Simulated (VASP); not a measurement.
# Bi2H3 (P-3m1) in VASP: a series of runs

The runs below take Bi2H3 through single point, relaxation of cell and atoms, with PBE.

Everything below comes from runs of VASP 6.6.1. Logs are shortened: lines on timing, memory, paths and dates and some standing lists are left out, and cuts for length are marked.

## (1) The cell of the first run

It takes space group P-3m1 (No. 164, trigonal). Conventional cell: a = 3.800 Å, b = 3.800 Å, c = 6.091 Å, α = 90.00°, β = 90.00°, γ = 120.00°. Within 3.1 Å of Bi (site symmetry 3m) lie 7 H at 2.33 to 2.60 Å. H (site symmetry -3m) has 6 Bi at 2.58 Å and 6 H at 3.06 Å within 3.4 Å. Within 3.1 Å of H (site symmetry 3m) lie 4 Bi at 2.33 to 2.60 Å and 6 H at 2.85 to 3.06 Å.

## (2) Single point, PBE

INCAR reads:

```
SYSTEM = Bi2H3
  PREC = Accurate
  ENCUT = 520
  EDIFF = 1E-7
  ISMEAR = 0
  SIGMA = 0.1
  LREAL = .False.
  LASPH = .True.
  NELM = 100
  ALGO = Normal
  ISIF = 2
  LWAVE = .False.
  LCHARG = .True.
  GGA = PE
  LELF = .True.
  LVHAR = .True.
  NBANDS = 24
```

KPOINTS reads:

```
Automatic mesh
0
Gamma
  6 6 4
  0 0 0
```

POSCAR reads:

```
Bi2H3
1.0
    3.8004304898      0.0000000000      0.0000000000
   -1.9002152449      3.2912693494      0.0000000000
    0.0000000000      0.0000000000      6.0910339790
Bi H
2 3
Direct
    0.3333333333      0.6666666667      0.2234455649
    0.6666666667      0.3333333333      0.7765544351
    0.0000000000      0.0000000000      0.0000000000
    0.3333333333      0.6666666667      0.6497736031
    0.6666666667      0.3333333333      0.3502263969
```

Potentials or basis: VASP PAW PBE potentials, release 64 (Bi_d, H).

The run is started by

```bash
$ cat potpaw_PBE.64/Bi_d/POTCAR potpaw_PBE.64/H/POTCAR > POTCAR
$ mpirun -np 1 vasp_std > vasp.out
```

OUTCAR:

```text
SYSTEM = Bi2H3
   PREC = Accurate
   ENCUT = 520
   EDIFF = 1E-7
   ISMEAR = 0
   LREAL = .False.
   LASPH = .True.
   NELM = 100
   ISIF = 2
   GGA = PE

 ion  position               nearest neighbor table
   1  0.333  0.667  0.223-   5 2.33   5 2.33   5 2.33   2 3.50   2 3.50   2 3.50
   2  0.667  0.333  0.777-   4 2.33   4 2.33   4 2.33   1 3.50   1 3.50   1 3.50
   3  0.000  0.000  0.000-
   4  0.333  0.667  0.650-   2 2.33   2 2.33   2 2.33
   5  0.667  0.333  0.350-   1 2.33   1 2.33   1 2.33

  LATTYP: Found a hexagonal cell.
 ALAT       =     3.8004304898
 C/A-ratio  =     1.6027221114

  Lattice vectors:

 A1 = (   3.8004304898,   0.0000000000,   0.0000000000)
 A2 = (  -1.9002152449,   3.2912693494,   0.0000000000)
 A3 = (   0.0000000000,   0.0000000000,   6.0910339790)

Analysis of symmetry for initial positions (statically):
=====================================================================
 Subroutine PRICEL returns:
 Original cell was already a primitive cell.

 Routine SETGRP: Setting up the symmetry group for a
 hexagonal supercell.

 Subroutine GETGRP returns: Found 12 space group operations
 (whereof 12 operations were pure point group operations)
 out of a pool of 24 trial point group operations.

The static configuration has the point symmetry D_3d.

Analysis of symmetry for dynamics (positions and initial velocities):
=====================================================================
 Subroutine PRICEL returns:
 Original cell was already a primitive cell.

 Routine SETGRP: Setting up the symmetry group for a
 hexagonal supercell.

 Subroutine GETGRP returns: Found 12 space group operations
 (whereof 12 operations were pure point group operations)
 out of a pool of 24 trial point group operations.

The dynamic configuration has the point symmetry D_3d.

 Subroutine INISYM returns: Found 12 space group operations
 (whereof 12 operations are pure point group operations),
 and found     1 'primitive' translations

----------------------------------------------------------------------------------------

                                     Primitive cell

  volume of cell :      76.1881

  direct lattice vectors                    reciprocal lattice vectors
     3.800430490  0.000000000  0.000000000     0.263128086  0.151917071  0.000000000
    -1.900215245  3.291269349  0.000000000     0.000000000  0.303834142  0.000000000
     0.000000000  0.000000000  6.091033979     0.000000000  0.000000000  0.164175738

  length of vectors
     3.800430490  3.800430490  6.091033979     0.303834142  0.303834142  0.164175738

  position of ions in fractional coordinates (direct lattice)
     0.333333333  0.666666667  0.223445565
     0.666666667  0.333333333  0.776554435
     0.000000000  0.000000000  0.000000000
     0.333333333  0.666666667  0.649773603
     0.666666667  0.333333333  0.350226397

  ion indices of the primitive-cell ions
   primitive index   ion index
                 1           1
                 2           2
                 3           3
                 4           4
                 5           5

----------------------------------------------------------------------------------------

 KPOINTS: Automatic mesh

Automatic generation of k-mesh.
 Grid dimensions read from file:
 generate k-points for:    6    6    4

 Generating k-lattice:

  Cartesian coordinates                     Fractional coordinates (reciprocal lattice)
     0.043854681  0.025319512  0.000000000     0.166666667 -0.000000000  0.000000000
     0.000000000  0.050639024  0.000000000     0.000000000  0.166666667  0.000000000
     0.000000000  0.000000000  0.041043935     0.000000000  0.000000000  0.250000000

  Length of vectors
     0.050639024  0.050639024  0.041043935

  Shift w.r.t. Gamma in fractional coordinates (k-lattice)
     0.000000000  0.000000000  0.000000000

 Subroutine IBZKPT returns following result:
 ===========================================

 Found     24 irreducible k-points:

 Following reciprocal coordinates:
            Coordinates               Weight
  0.000000  0.000000  0.000000      1.000000
  0.166667  0.000000  0.000000      6.000000
  0.333333  0.000000  0.000000      6.000000
  0.500000 -0.000000  0.000000      3.000000
  0.166667  0.166667  0.000000      6.000000
  0.333333  0.166667  0.000000     12.000000
[... 16 lines left out ...]
  0.333333  0.166667  0.500000     12.000000
  0.333333  0.333333  0.500000      2.000000
   k-points           NKPTS =     24   k-points in BZ     NKDIM =     24   number of bands    NBANDS=     24
   number of dos      NEDOS =    301   number of ions     NIONS =      5
   total plane-waves  NPLWV =  37632
   dimension x,y,z NGX =    28 NGY =   28 NGZ =   48
   dimension x,y,z NGXF=    56 NGYF=   56 NGZF=   96
   ions per type =               2   3
   NGX,Y,Z   is equivalent  to a cutoff of  12.25, 12.25, 13.10 a.u.
   NGXF,Y,Z  is equivalent  to a cutoff of  24.50, 24.50, 26.20 a.u.
 SYSTEM =  Bi2H3
   PREC   = accura    normal or accurate (medium, high low for compatibility)
   ISTART =      0    job   : 0-new  1-cont  2-samecut
   ICHARG =      2    charge: 1-file 2-atom 10-const
   ISPIN  =      1    spin polarized calculation?
   LNONCOLLINEAR =      F non collinear calculations
   LSORBIT =      F    spin-orbit coupling
   LASPH  =      T    aspherical Exc in radial PAW
   ENCUT  =  520.0 eV  38.22 Ry    6.18 a.u.   7.07  7.07 11.33*2*pi/ulx,y,z
   NELM   =    100;   NELMIN=  2; NELMDL= -5     # of ELM steps
   EDIFF  = 0.1E-06   stopping-criterion for ELM
   LREAL  =      F    real-space projection
   EDIFFG = 0.1E-05   stopping-criterion for IOM
   NSW    =      0    number of steps for IOM
   IBRION =     -1    ionic relax: 0-MD 1-quasi-New 2-CG
   NFREE  =      0    steps in history (QN), initial steepest desc. (CG)
   ISIF   =      2    stress and relaxation
   ISYM   =      2    0-nonsym 1-usesym 2-fastsym
   POTIM  = 0.5000    time-step for ionic-motion
   TEBEG  =    0.0;   TEEND  =   0.0 temperature during run
   PSTRESS=    0.0 pullay stress
   NELECT =      33.0000    total number of electrons
   NUPDOWN=      -1.0000    fix difference up-down
   EMIN   =  10.00;   EMAX   =-10.00  energy-range for DOS
   EFERMI =   0.00;   METHOD = LEGACY
   ISMEAR =     0;   SIGMA  =   0.10  broadening in eV -4-tet -1-fermi 0-gaus
   EFERMI_NEDOS =   21; number of points for ismear=-14 and -15
   IALGO  =     38    algorithm
   IMIX   =      4    mixing-type and parameters
     AMIX     =   0.40;   BMIX     =  1.00
     AMIX_MAG =   1.60;   BMIX_MAG =  1.00
  volume/ion in A,a.u.               =      15.24       102.83
  Fermi-wavevector in a.u.,A,eV,Ry     =   1.238655  2.340719 20.874963  1.534266
  Thomas-Fermi vector in A             =   2.373171
   LORBIT       =      0    0 simple, 1 ext, 2 COOP (PROOUT), +10 PAW based schemes
   GGA     = PE    functional components
   LHFCALC =     F    Hartree Fock is set to
   AEXX    =    0.0000 exact exchange contribution
   IVDW    =     0    specifies the selected vdW correction
   LEPSILON=     F    determine dielectric tensor
   LRPA    =     F    only Hartree local field effects (RPA)
 non-spin polarized calculation
 Gauss-broadening in eV      SIGMA  =   0.10
  energy-cutoff  :      520.00
  volume of cell :       76.19
 maximum number of plane-waves:      2068
   NGX = 15   NGY = 15   NGZ = 23

 number of electron      32.9999997 magnetization

 Free energy of the ion-electron system (eV)
  ---------------------------------------------------
  ext. energy  EPLUGINS =         0.00000000
  ---------------------------------------------------
  free energy    TOTEN  =       -14.63126365 eV

  energy without entropy =      -14.62240485  energy(sigma->0) =      -14.62683425

 E-fermi :   6.6637     XC(G=0): -10.0083

 val. band max:        6.6128589506   @ k =   0.3333   0.0000   0.2500
 cond. band min:       6.6730573163   @ k =   0.3333   0.1667   0.0000
 fundamental gap:      0.0601983657
 Fermi energy:         6.6636531818

 k-point     1 :       0.0000    0.0000    0.0000
  band No.  band energies     occupation
      1     -16.6287      2.00000
      2     -16.6287      2.00000
      3     -16.6201      2.00000
      4     -16.6170      2.00000
      5     -16.6170      2.00000
      6     -16.6067      2.00000
[... 16 lines left out ...]
     23      14.5183      0.00000
     24      14.5183      0.00000

 k-point     2 :       0.1667    0.0000    0.0000
  band No.  band energies     occupation
      1     -16.6406      2.00000
      2     -16.6244      2.00000
      3     -16.6240      2.00000
      4     -16.6022      2.00000
      5     -16.6007      2.00000
      6     -16.5943      2.00000
[... 16 lines left out ...]
     23      14.5382      0.00000
     24      15.0668      0.00000

 k-point     3 :       0.3333    0.0000    0.0000
  band No.  band energies     occupation
      1     -16.6569      2.00000
      2     -16.6320      2.00000
      3     -16.6259      2.00000
      4     -16.6065      2.00000
      5     -16.5924      2.00000
      6     -16.5683      2.00000
[... 16 lines left out ...]
     23      14.6317      0.00000
     24      15.6867      0.00000
[... 514 lines left out ...]
 k-point    23 :       0.3333    0.1667    0.5000
  band No.  band energies     occupation
      1     -16.6452      2.00000
      2     -16.6295      2.00000
      3     -16.6179      2.00000
      4     -16.6138      2.00000
      5     -16.6027      2.00000
      6     -16.5674      2.00000
[... 16 lines left out ...]
     23      13.7088      0.00000
     24      15.1300      0.00000

 k-point    24 :       0.3333    0.3333    0.5000
  band No.  band energies     occupation
      1     -16.6323      2.00000
      2     -16.6278      2.00000
      3     -16.6278      2.00000
      4     -16.5867      2.00000
      5     -16.5867      2.00000
      6     -16.5867      2.00000
[... 16 lines left out ...]
     23      15.4490      0.00000
     24      15.4490      0.00000

------------------------ aborting loop because EDIFF is reached ----------------------------------------

  FORCE on cell =-STRESS in cart. coord.  units (eV):
  Direction    XX          YY          ZZ          XY          YZ          ZX
  --------------------------------------------------------------------------------------
  -------------------------------------------------------------------------------------
  Total        0.0459794      0.0459794      0.0845272      0.0000000     -0.0000000      0.0000000
  in kB        0.9669115      0.9669115      1.7775416      0.0000000     -0.0000000      0.0000000
  external PRESSURE =       1.2371216 kB  Pullay stress =       0.0000000 kB

 VOLUME and BASIS-vectors are now :
 -----------------------------------------------------------------------------
  energy-cutoff  :      520.00
  volume of cell :       76.19
      direct lattice vectors                 reciprocal lattice vectors
     3.800430490  0.000000000  0.000000000     0.263128086  0.151917071  0.000000000
    -1.900215245  3.291269349  0.000000000     0.000000000  0.303834142  0.000000000
     0.000000000  0.000000000  6.091033979     0.000000000  0.000000000  0.164175738

 POSITION                                       TOTAL-FORCE (eV/Angst)
 -----------------------------------------------------------------------------------
     -0.00000      2.19418      1.36101         0.000000     -0.000000      0.001900
      1.90022      1.09709      4.73002        -0.000000      0.000000     -0.001900
      0.00000      0.00000      0.00000         0.000000      0.000000      0.000000
     -0.00000      2.19418      3.95779         0.000000     -0.000000      0.005938
      1.90022      1.09709      2.13324        -0.000000      0.000000     -0.005938
 -----------------------------------------------------------------------------------
    total drift:                                0.000000     -0.000000      0.000000

  FREE ENERGIE OF THE ION-ELECTRON SYSTEM (eV)
  ---------------------------------------------------
  free  energy   TOTEN  =       -14.6312636513 eV

  energy  without entropy=      -14.6224048540  energy(sigma->0) =      -14.62683425
```

It took 62 s on 1 thread of Intel Xeon Platinum 8175M at 2.50GHz (Skylake/Cascade Lake), shared host; peak memory 0.2 GiB.

Results:

* Free energy: -14.6313 eV
* Pressure: 0.1 GPa
* Largest force: 0.006 eV/Å
* Band gap on the k mesh: zero (an odd number of electrons rules out a gap without spin polarisation)

Forces in eV/Å, atoms in the order of the input:
```
Bi   0.000  0.000  0.002
Bi   0.000  0.000 -0.002
H    0.000  0.000  0.000
H    0.000  0.000  0.006
H    0.000  0.000 -0.006
```

Stress tensor (GPa, compression positive):
```
0.10 0.00 0.00
0.00 0.10 0.00
0.00 0.00 0.18
```

Caveat: spin-orbit coupling is left out, which moves the levels of the heavy elements; an odd number of electrons without spin polarisation forces a metal; a magnetic or distorted state may lie lower.

(Part 1 of 3 ends here.)

The gap in the log of VASP goes by the Fermi energy; the results here count the filled bands.